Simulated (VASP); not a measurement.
# TiCo (Pm-3m) in VASP: further runs

The runs below take TiCo through single point, with PBE.

All numbers are computed with VASP 6.6.1; they aren't measurements. Logs are shortened: lines on timing, memory, paths and dates and some standing lists are left out, and cuts for length are marked.

## 1. The cell of the first run

The structure is cubic, space group Pm-3m (No. 221). The conventional cell has a = 2.986 Å, b = 2.986 Å, c = 2.986 Å, α = 90.00°, β = 90.00°, γ = 90.00°. Within 3.4 Å of Ti (site symmetry m-3m) lie 8 Co at 2.59 Å and 6 Ti at 2.99 Å. Within 3.4 Å of Co (site symmetry m-3m) lie 8 Ti at 2.59 Å and 6 Co at 2.99 Å.

## 2. Single point, PBE

INCAR

```
PREC = Accurate
ENCUT = 520
EDIFF = 1E-6
ISMEAR = -1
SIGMA = 0.03
LREAL = False
LASPH = True
NELM = 100
ALGO = Normal
ISIF = 2
LWAVE = False
LCHARG = True
GGA = PE
LELF = True
LVHAR = True
NBANDS = 18
```

KPOINTS

```
regular mesh
0
Gamma
  13 13 13
```

POSCAR

```
TiCo
1.0
    2.9861109900      0.0000000000      0.0000000000
    0.0000000000      2.9861109900      0.0000000000
    0.0000000000      0.0000000000      2.9861109900
Ti Co
1 1
Direct
    0.0000000000      0.0000000000      0.0000000000
    0.5000000000      0.5000000000      0.5000000000
```

Potentials or basis: VASP PAW PBE potentials, release 64 (Ti_sv, Co).

Command:

```console
$ cat potpaw_PBE.64/Ti_sv/POTCAR potpaw_PBE.64/Co/POTCAR > POTCAR
$ mpirun -np 1 vasp_std > vasp.out
```

OUTCAR:

```text
PREC = Accurate
   ENCUT = 520
   EDIFF = 1E-6
   ISMEAR = -1
   LREAL = False
   LASPH = True
   NELM = 100
   ISIF = 2
   GGA = PE

 ion  position               nearest neighbor table
   1  0.000  0.000  0.000-   2 2.59   2 2.59   2 2.59   2 2.59   2 2.59   2 2.59   2 2.59   2 2.59

   2  0.500  0.500  0.500-   1 2.59   1 2.59   1 2.59   1 2.59   1 2.59   1 2.59   1 2.59   1 2.59

  LATTYP: Found a simple cubic cell.
 ALAT       =     2.9861109900

  Lattice vectors:

 A1 = (   2.9861109900,   0.0000000000,   0.0000000000)
 A2 = (   0.0000000000,   2.9861109900,   0.0000000000)
 A3 = (   0.0000000000,   0.0000000000,   2.9861109900)

Analysis of symmetry for initial positions (statically):
=====================================================================
 Subroutine PRICEL returns:
 Original cell was already a primitive cell.

 Routine SETGRP: Setting up the symmetry group for a
 simple cubic supercell.

 Subroutine GETGRP returns: Found 48 space group operations
 (whereof 48 operations were pure point group operations)
 out of a pool of 48 trial point group operations.

The static configuration has the point symmetry O_h .

Analysis of symmetry for dynamics (positions and initial velocities):
=====================================================================
 Subroutine PRICEL returns:
 Original cell was already a primitive cell.

 Routine SETGRP: Setting up the symmetry group for a
 simple cubic supercell.

 Subroutine GETGRP returns: Found 48 space group operations
 (whereof 48 operations were pure point group operations)
 out of a pool of 48 trial point group operations.

The dynamic configuration has the point symmetry O_h .

 Subroutine INISYM returns: Found 48 space group operations
 (whereof 48 operations are pure point group operations),
 and found     1 'primitive' translations

----------------------------------------------------------------------------------------

                                     Primitive cell

  volume of cell :      26.6267

  direct lattice vectors                    reciprocal lattice vectors
     2.986110990  0.000000000  0.000000000     0.334883735  0.000000000  0.000000000
     0.000000000  2.986110990  0.000000000     0.000000000  0.334883735  0.000000000
     0.000000000  0.000000000  2.986110990     0.000000000  0.000000000  0.334883735

  length of vectors
     2.986110990  2.986110990  2.986110990     0.334883735  0.334883735  0.334883735

  position of ions in fractional coordinates (direct lattice)
     0.000000000  0.000000000  0.000000000
     0.500000000  0.500000000  0.500000000

  ion indices of the primitive-cell ions
   primitive index   ion index
                 1           1
                 2           2

----------------------------------------------------------------------------------------

 KPOINTS: regular mesh

Automatic generation of k-mesh.
 Grid dimensions read from file:
 generate k-points for:   13   13   13

 Generating k-lattice:

  Cartesian coordinates                     Fractional coordinates (reciprocal lattice)
     0.025760287  0.000000000  0.000000000     0.076923077  0.000000000  0.000000000
     0.000000000  0.025760287  0.000000000     0.000000000  0.076923077  0.000000000
     0.000000000  0.000000000  0.025760287     0.000000000  0.000000000  0.076923077

  Length of vectors
     0.025760287  0.025760287  0.025760287

  Shift w.r.t. Gamma in fractional coordinates (k-lattice)
     0.000000000  0.000000000  0.000000000

 Subroutine IBZKPT returns following result:
 ===========================================

 Found     84 irreducible k-points:

 Following reciprocal coordinates:
            Coordinates               Weight
  0.000000  0.000000  0.000000      1.000000
  0.076923  0.000000  0.000000      6.000000
  0.153846  0.000000  0.000000      6.000000
  0.230769  0.000000  0.000000      6.000000
  0.307692  0.000000  0.000000      6.000000
  0.384615  0.000000  0.000000      6.000000
[... 16 lines left out ...]
  0.307692  0.307692  0.000000     12.000000
  0.384615  0.307692  0.000000     24.000000
 [... further k-points ...]
   k-points           NKPTS =     84   k-points in BZ     NKDIM =     84   number of bands    NBANDS=     18
   number of dos      NEDOS =    301   number of ions     NIONS =      2
   total plane-waves  NPLWV =  13824
   dimension x,y,z NGX =    24 NGY =   24 NGZ =   24
   dimension x,y,z NGXF=    48 NGYF=   48 NGZF=   48
   ions per type =               1   1
   NGX,Y,Z   is equivalent  to a cutoff of  13.36, 13.36, 13.36 a.u.
   NGXF,Y,Z  is equivalent  to a cutoff of  26.72, 26.72, 26.72 a.u.
 SYSTEM =  unknown system
   PREC   = accura    normal or accurate (medium, high low for compatibility)
   ISTART =      0    job   : 0-new  1-cont  2-samecut
   ICHARG =      2    charge: 1-file 2-atom 10-const
   ISPIN  =      1    spin polarized calculation?
   LNONCOLLINEAR =      F non collinear calculations
   LSORBIT =      F    spin-orbit coupling
   LASPH  =      T    aspherical Exc in radial PAW
   ENCUT  =  520.0 eV  38.22 Ry    6.18 a.u.   5.55  5.55  5.55*2*pi/ulx,y,z
   NELM   =    100;   NELMIN=  2; NELMDL= -5     # of ELM steps
   EDIFF  = 0.1E-05   stopping-criterion for ELM
   LREAL  =      F    real-space projection
   EDIFFG = 0.1E-04   stopping-criterion for IOM
   NSW    =      0    number of steps for IOM
   IBRION =     -1    ionic relax: 0-MD 1-quasi-New 2-CG
   NFREE  =      0    steps in history (QN), initial steepest desc. (CG)
   ISIF   =      2    stress and relaxation
   ISYM   =      2    0-nonsym 1-usesym 2-fastsym
   POTIM  = 0.5000    time-step for ionic-motion
   TEBEG  =    0.0;   TEEND  =   0.0 temperature during run
   PSTRESS=    0.0 pullay stress
   NELECT =      21.0000    total number of electrons
   NUPDOWN=      -1.0000    fix difference up-down
   EMIN   =  10.00;   EMAX   =-10.00  energy-range for DOS
   EFERMI =   0.00;   METHOD = LEGACY
   ISMEAR =    -1;   SIGMA  =   0.03  broadening in eV -4-tet -1-fermi 0-gaus
   EFERMI_NEDOS =   21; number of points for ismear=-14 and -15
   IALGO  =     38    algorithm
   IMIX   =      4    mixing-type and parameters
     AMIX     =   0.40;   BMIX     =  1.00
     AMIX_MAG =   1.60;   BMIX_MAG =  1.00
  volume/ion in A,a.u.               =      13.31        89.84
  Fermi-wavevector in a.u.,A,eV,Ry     =   1.512546  2.858298 31.127355  2.287796
  Thomas-Fermi vector in A             =   2.622456
   LORBIT       =      0    0 simple, 1 ext, 2 COOP (PROOUT), +10 PAW based schemes
   GGA     = PE    functional components
   LHFCALC =     F    Hartree Fock is set to
   AEXX    =    0.0000 exact exchange contribution
   IVDW    =     0    specifies the selected vdW correction
   LEPSILON=     F    determine dielectric tensor
   LRPA    =     F    only Hartree local field effects (RPA)
 non-spin polarized calculation
  energy-cutoff  :      520.00
  volume of cell :       26.63
 maximum number of plane-waves:       739
 NGX is ok and might be reduce to    24
   NGX = 11   NGY = 11   NGZ = 11

 number of electron      20.9999983 magnetization

 Free energy of the ion-electron system (eV)
  ---------------------------------------------------
  ext. energy  EPLUGINS =         0.00000000
  ---------------------------------------------------
  free energy    TOTEN  =       -15.63901757 eV

  energy without entropy =      -15.63117023  energy(sigma->0) =      -15.63509390

 E-fermi :   9.8936     XC(G=0): -12.5725

 val. band max:        9.8915216323   @ k =   0.4615   0.1538   0.0769
 cond. band min:       9.8977438929   @ k =   0.3846   0.1538   0.0000
 fundamental gap:      0.0062222607
 Fermi energy:         9.8935623806

 k-point     1 :       0.0000    0.0000    0.0000
  band No.  band energies     occupation
      1     -47.3172      2.00000
      2     -23.4076      2.00000
      3     -23.4076      2.00000
      4     -23.4076      2.00000
      5       2.2462      2.00000
      6       6.1725      2.00000
[... 10 lines left out ...]
     17      18.8803      0.00000
     18      18.8803      0.00000

 k-point     2 :       0.0769    0.0000    0.0000
  band No.  band energies     occupation
      1     -47.3154      2.00000
      2     -23.4250      2.00000
      3     -23.4063      2.00000
      4     -23.4063      2.00000
      5       2.3637      2.00000
      6       6.2252      2.00000
[... 10 lines left out ...]
     17      19.1573      0.00000
     18      19.1573      0.00000

 k-point     3 :       0.1538    0.0000    0.0000
  band No.  band energies     occupation
      1     -47.3104      2.00000
      2     -23.4730      2.00000
      3     -23.4028      2.00000
      4     -23.4028      2.00000
      5       2.7089      2.00000
      6       6.3686      2.00000
[... 10 lines left out ...]
     17      19.9076      0.00000
     18      19.9076      0.00000

 k-point     4 :       0.2308    0.0000    0.0000
  band No.  band energies     occupation
      1     -47.3033      2.00000
      2     -23.5401      2.00000
      3     -23.3979      2.00000
      4     -23.3979      2.00000
      5       3.2600      2.00000
      6       6.5505      2.00000
[... 375 lines left out ...]
      4     -23.3737      2.00000
      5       5.7955      2.00000
      6       6.4176      2.00000
[... 10 lines left out ...]
     17      20.3322      0.00000
     18      21.9079      0.00000

 k-point    23 :       0.3077    0.3077    0.0000
  band No.  band energies     occupation
      1     -47.2758      2.00000
      2     -23.5898      2.00000
      3     -23.5787      2.00000
      4     -23.3751      2.00000
      5       5.1228      2.00000
      6       6.6259      2.00000
[... 10 lines left out ...]
     17      18.3103      0.00000
     18      22.7251      0.00000

 k-point    24 :       0.3846    0.3077    0.0000
  band No.  band energies     occupation
      1     -47.2700      2.00000
      2     -23.6393      2.00000
      3     -23.5763      2.00000
      4     -23.3700      2.00000
      5       5.4994      2.00000
      6       6.4731      2.00000
[... 10 lines left out ...]
     17      18.6237      0.00000
     18      21.5362      0.00000

 [... further k-points ...]

------------------------ aborting loop because EDIFF is reached ----------------------------------------

  FORCE on cell =-STRESS in cart. coord.  units (eV):
  Direction    XX          YY          ZZ          XY          YZ          ZX
  --------------------------------------------------------------------------------------
  -------------------------------------------------------------------------------------
  Total       -0.4869564     -0.4869564     -0.4869564      0.0000000      0.0000000     -0.0000000
  in kB      -29.3010284    -29.3010284    -29.3010284      0.0000000      0.0000000     -0.0000000
  external PRESSURE =     -29.3010284 kB  Pullay stress =       0.0000000 kB

 VOLUME and BASIS-vectors are now :
 -----------------------------------------------------------------------------
  energy-cutoff  :      520.00
  volume of cell :       26.63
      direct lattice vectors                 reciprocal lattice vectors
     2.986110990  0.000000000  0.000000000     0.334883735  0.000000000  0.000000000
     0.000000000  2.986110990  0.000000000     0.000000000  0.334883735  0.000000000
     0.000000000  0.000000000  2.986110990     0.000000000  0.000000000  0.334883735

 POSITION                                       TOTAL-FORCE (eV/Angst)
 -----------------------------------------------------------------------------------
      0.00000      0.00000      0.00000         0.000000      0.000000      0.000000
      1.49306      1.49306      1.49306         0.000000      0.000000      0.000000
 -----------------------------------------------------------------------------------
    total drift:                                0.000000      0.000000     -0.000000

  FREE ENERGIE OF THE ION-ELECTRON SYSTEM (eV)
  ---------------------------------------------------
  free  energy   TOTEN  =       -15.6390175675 eV

  energy  without entropy=      -15.6311702309  energy(sigma->0) =      -15.63509390
```

Wall time 46 s (1 thread of Intel Xeon 8259CL, shared host); peak memory 0.17 GiB.

Results:

```yaml
Free_energy: -15.6390 eV
Pressure: -2.9 GPa
Band_gap_on_the_k_mesh: zero (an odd number of electrons rules out a gap without spin polarisation)
```

Levels at points of the mesh, in eV from the Fermi level:
```csv
k point,band 8,band 9,band 10,band 11,band 12,band 13
"(0.00, 0.00, 0.00)",-1.43,-1.43,-1.43,0.78,0.78,2.70
```

Caveat: the run has no spin polarisation. Spin polarisation is off, so any magnetic state and its effect on volume and gap are missing.

## 3. Single point, PBE, collinear spin, ferromagnetic start

INCAR

```
SYSTEM = TiCo
  PREC = Accurate
  ENCUT = 520
  EDIFF = 1E-7
  ISMEAR = -1
  SIGMA = 0.03
  LREAL = .FALSE.
  LASPH = .TRUE.
  NELM = 150
  ALGO = Normal
  ISIF = 2
  LWAVE = .FALSE.
  LCHARG = .FALSE.
  ISPIN = 2
  MAGMOM = 0 1
  LORBIT = 11
  LMAXMIX = 4
  GGA = PE
  NBANDS = 22
```

KPOINTS

```
regular mesh
0
G
  13 13 13
  0 0 0
```

POSCAR is that of step 2.

Potentials or basis: VASP PAW PBE potentials, release 64 (Ti_sv, Co).

Command:

```console
$ cat potpaw_PBE.64/Ti_sv/POTCAR potpaw_PBE.64/Co/POTCAR > POTCAR
$ mpirun -np 1 vasp_std > vasp.out
```

It took 2.4 min on 1 thread of Intel Xeon 8259CL, shared host; peak memory 0.21 GiB.

It converged, with:

| Property | Result |
| --- | --- |
| Free energy | -15.6799 eV |
| Pressure | -0.6 GPa |
| Net moment | 0.88 μB per cell |
| Site moments | Ti -0.03; Co +0.96 μB |
| Valence electrons inside the program's atomic spheres | Ti 10.29; Co 8.29 |

Levels at points of the mesh, in eV from the Fermi level:
Spin up:
```tsv
k point	band 9	band 10	band 11	band 12	band 13	band 14
(0.00, 0.00, 0.00)	-1.88	-1.88	0.47	0.47	2.67	2.67
```
Spin down:
| k point | band 8 | band 9 | band 10 | band 11 | band 12 | band 13 |
| --- | --- | --- | --- | --- | --- | --- |
| (0.00, 0.00, 0.00) | -1.32 | -1.32 | -1.32 | 1.04 | 1.04 | 2.76 |

## 4. Single point, PBE, collinear spin, ferromagnetic start

INCAR

```
SYSTEM = TiCo
PREC     = Accurate       ! precision mode
ENCUT    = 520            ! plane-wave cutoff, eV
EDIFF    = 1E-7           ! SCF threshold, eV
ISMEAR   = -1             ! smearing method
SIGMA    = 0.03           ! smearing width, eV
LREAL    = .FALSE.        ! projectors in reciprocal space
LASPH    = .TRUE.         ! aspherical terms in the spheres
NELM     = 150            ! most SCF steps
ALGO     = Normal         ! electronic algorithm
ISIF     = 2              ! what is computed and relaxed
LWAVE    = .FALSE.        ! write WAVECAR
LCHARG   = .FALSE.        ! write CHGCAR
ISPIN    = 2              ! spin polarisation
MAGMOM   = 0 0.22         ! initial moments
LORBIT   = 11             ! projections on sites
NUPDOWN  = 0.22           ! fixed moment
LMAXMIX  = 4              ! l up to which the mixer works
GGA      = PE             ! functional
NBANDS   = 22             ! bands
```

KPOINTS

```
Automatic mesh
0
G
  13 13 13
  0 0 0
```

POSCAR is that of step 3.

Command:

```console
$ cat potpaw_PBE.64/Ti_sv/POTCAR potpaw_PBE.64/Co/POTCAR > POTCAR
$ mpirun -np 1 vasp_std > vasp.out
```

Wall time 2.1 min (1 thread of Intel Xeon 8259CL, shared host); peak memory 0.21 GiB.

The run converged. Its results:

| Item | Value |
| --- | --- |
| Free energy | -15.6422 eV |
| Pressure | -2.6 GPa |
| Net moment | 0.22 μB per cell |
| Site moments | Ti -0.07; Co +0.33 μB |
| Valence electrons inside the program's atomic spheres | Ti 10.28; Co 8.31 |

Caveat: the total moment is fixed, so each spin has its own Fermi level and the state may be an excited one.

## 5. Summary

```csv
spin,fixed moment (μB),gap on the mesh (eV),pressure (GPa),moment (μB)
off,-,none,-2.9,-
"collinear, ferromagnetic start",-,none,-0.6,0.88
"collinear, ferromagnetic start",0.22,-,-2.6,0.22
```

Alike in all rows: task single point; level PBE; potentials or basis VASP PAW PBE potentials, release 64 (Ti_sv, Co); cell as given; k mesh 13 × 13 × 13; cutoff (eV) 520; smearing fermi-dirac 0.03 eV.

Caveats: the total moment is fixed, so each spin has its own Fermi level and the state may be an excited one (at least some runs).

Total energies depend on the potentials used, so only differences within one code and one set of settings carry meaning.

The gap in the log of VASP goes by the Fermi energy; the results here count the filled bands.